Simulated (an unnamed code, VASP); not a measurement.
# MgO2 in VASP and in the unnamed code

POSCAR

```
MgO2
1.0
    1.6047610160      0.9265092046      3.4939788749
   -1.6047610160      0.9265092046      3.4939788749
    0.0000000000     -1.8530184092      3.4939788749
Mg O
1 2
Direct
    0.0000000000      0.0000000000      0.0000000000
    0.4287860000      0.4287860000      0.4287860000
    0.5712140000      0.5712140000      0.5712140000
```

File INCAR.step1:

```
PREC     = Accurate       # precision mode
ENCUT    = 920            # plane-wave cutoff, eV
ISMEAR   = 0              # smearing method
SIGMA    = 0.05           # smearing width, eV
LREAL    = False          # projectors in reciprocal space
LASPH    = True           # aspherical terms in the spheres
NELM     = 120            # most SCF steps
NBANDS   = 18             # bands
GGA      = PE             # functional
ALGO     = Normal         # electronic algorithm
EDIFF    = 1E-5           # SCF threshold, eV
LWAVE    = True           # write WAVECAR
LCHARG   = False          # write CHGCAR
GGA_COMPAT= False
```

The input INCAR.step2:

```
PREC     = Accurate       # precision mode
ENCUT    = 920            # plane-wave cutoff, eV
EDIFF    = 1E-6           # SCF threshold, eV
ISMEAR   = 0              # smearing method
SIGMA    = 0.05           # smearing width, eV
LREAL    = False          # projectors in reciprocal space
LASPH    = True           # aspherical terms in the spheres
NELM     = 120            # most SCF steps
ALGO     = Normal         # electronic algorithm
ISIF     = 2              # what is computed and relaxed
LWAVE    = False          # write WAVECAR
LCHARG   = True           # write CHGCAR
METAGGA  = R2SCAN         # meta-GGA
LMIXTAU  = True         
LELF     = True           # ELF
LVHAR    = True         
NBANDS   = 18             # bands
ISTART   = 1            
GGA_COMPAT= False
```

The input KPOINTS:

```
regular mesh
0
Gamma
  12 12 12
```

Input for the unnamed code:

```yaml
crystal:
  lattice:
    - [1.604761016, 0.9265092046, 3.4939788749]
    - [-1.604761016, 0.9265092046, 3.4939788749]
    - [0.0, -1.8530184092, 3.4939788749]
  atoms:
    - { symbol: Mg, position: [0.0, 0.0, 0.0] }
    - { symbol: O, position: [0.428786, 0.428786, 0.428786] }
    - { symbol: O, position: [0.571214, 0.571214, 0.571214] }
basis:
  ecutwfc: 500
kpoints:
  mp_grid: { grid: [12, 12, 12] }
hamiltonian:
  xc: r2scan
scf:
  occupations: { method: gaussian, width: 0.05 }
output:
  forces: true
  stress: true
  eigenvalues: true
```

Alike in both runs: task single point; functional r2SCAN; k mesh 12 × 12 × 12; occupations gaussian, width 0.05 eV; no spin polarisation.

```csv
,VASP,unnamed code
version,VASP 6.6.1,unnamed code
potentials or method,"VASP PAW PBE potentials, release 64 (Mg_sv, O)","scalar-relativistic, plane waves, PAW"
plane-wave cutoff (eV),920,500
valence electrons in the cell,22,22
```

|  | VASP | unnamed code | unnamed code less VASP |
| --- | --- | --- | --- |
| gap on the k mesh at the Fermi level (eV) | 2.93 | 2.95 | +0.019 |
| least direct gap on the mesh (eV) | 2.93 | 2.95 | +0.019 |
| pressure (GPa) | -4.6 | -5.4 | -0.79 |
| traceless stress, the component that is largest in VASP (GPa) | -0.05 | -1.13 | -1.079 |
| rms of the force components (eV/Å) | 0.015 | 0.102 | +0.0865 |

VASP's potentials were made for PBE, not for r2SCAN. Atom by atom the forces differ by 0.086 eV/Å (rms over components).

Cost of the runs:

- unnamed code: 6 s of wall time on 1 thread of an Intel Xeon 6975P-C (Granite Rapids), started by `dft run input.yaml --threads 1 --pin off --max-ram 2560MiB --backend cpu --events-out ev --progress --plain --runs-dir out`.

Each time is that of a single run on a shared host, so it is rough. A run may also have computed things that aren't shown. The unnamed code was a development build. These times show the scale of the cost.
